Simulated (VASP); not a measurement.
A run of VASP 6.6.1:

The input INCAR:

```
ALGO = Normal
EDIFF = 1E-6
ENCUT = 600
GGA = PE
GGA_COMPAT = F
ISIF = 2
ISMEAR = 0
LASPH = T
LCHARG = T
LELF = T
LREAL = F
LVHAR = T
LWAVE = F
NBANDS = 16
NELM = 120
PREC = Accurate
SIGMA = 0.1
```

The input KPOINTS:

```
k-points
0
Gamma
  6 6 6
```

File POSCAR:

```
CoSi2
1.0
    0.0000000000      2.6795376495      2.6795376495
    2.6795376495      0.0000000000      2.6795376495
    2.6795376495      2.6795376495      0.0000000000
Co Si
1 2
Direct
    0.0000000000      0.0000000000      0.0000000000
    0.7500000000      0.7500000000      0.7500000000
    0.2500000000      0.2500000000      0.2500000000
```

Potentials or basis: VASP PAW PBE potentials, release 64 (Co, Si).

Command:

```sh
$ cat potpaw_PBE.64/Co/POTCAR potpaw_PBE.64/Si/POTCAR > POTCAR
$ mpirun -np 1 vasp_std > vasp.out
```

Hardware: 1 thread of Intel Xeon 8481C (shared host).

**Question.** Estimate the wall time of this run.

**Answer.** Wall time 15 s on 1 thread of Intel Xeon 8481C, on a shared host, peak memory 0.17 GiB. Counts: scf iterations 14, k points 16.
